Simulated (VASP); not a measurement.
Input of a VASP 6.6.1 run:

File INCAR:

```
PREC     = Accurate       # precision mode
ENCUT    = 500            # plane-wave cutoff, eV
EDIFF    = 1E-6           # SCF threshold, eV
ISMEAR   = 0              # smearing method
SIGMA    = 0.1            # smearing width, eV
LREAL    = False          # projectors in reciprocal space
LASPH    = True           # aspherical terms in the spheres
NELM     = 120            # most SCF steps
ALGO     = Normal         # electronic algorithm
ISIF     = 2              # what is computed and relaxed
LWAVE    = False          # write WAVECAR
LCHARG   = False          # write CHGCAR
GGA      = PE             # functional
NBANDS   = 14             # bands
GGA_COMPAT= False
```

Contents of KPOINTS:

```
Automatic mesh
0
Gamma
  6 6 6
```

POSCAR

```
YB
1.0
    2.9814269584      0.0000000000      0.0000000000
    0.0000000000      2.9814269584      0.0000000000
    0.0000000000      0.0000000000      3.9077989062
Y B
1 1
Direct
    0.5000000000      0.5000000000      0.5000000000
    0.0000000000      0.0000000000      0.0000000000
```

Potentials or basis: VASP PAW PBE potentials, release 64 (Y_sv, B).

Run with:

```console
$ cat potpaw_PBE.64/Y_sv/POTCAR potpaw_PBE.64/B/POTCAR > POTCAR
$ mpirun -np 1 vasp_std > vasp.out
```

Problem. Predict the pressure.

Solution. -4.5 GPa.

Problem. What does it give for the band gap on the k mesh?

Solution. Zero (bands 7 and 8 overlap by 3.03 eV).

Stress tensor (GPa, compression positive):
```
  2.20   0.00   0.00
  0.00   2.20   0.00
  0.00   0.00 -17.77
```

Caveat: the stress differs along the axes, from -18 to 2 GPa.

The PBE single point behind this (2 atoms in its input) took 11 s on one MPI rank of Intel Xeon 8481C. The host was shared with other jobs, which can slow a run.
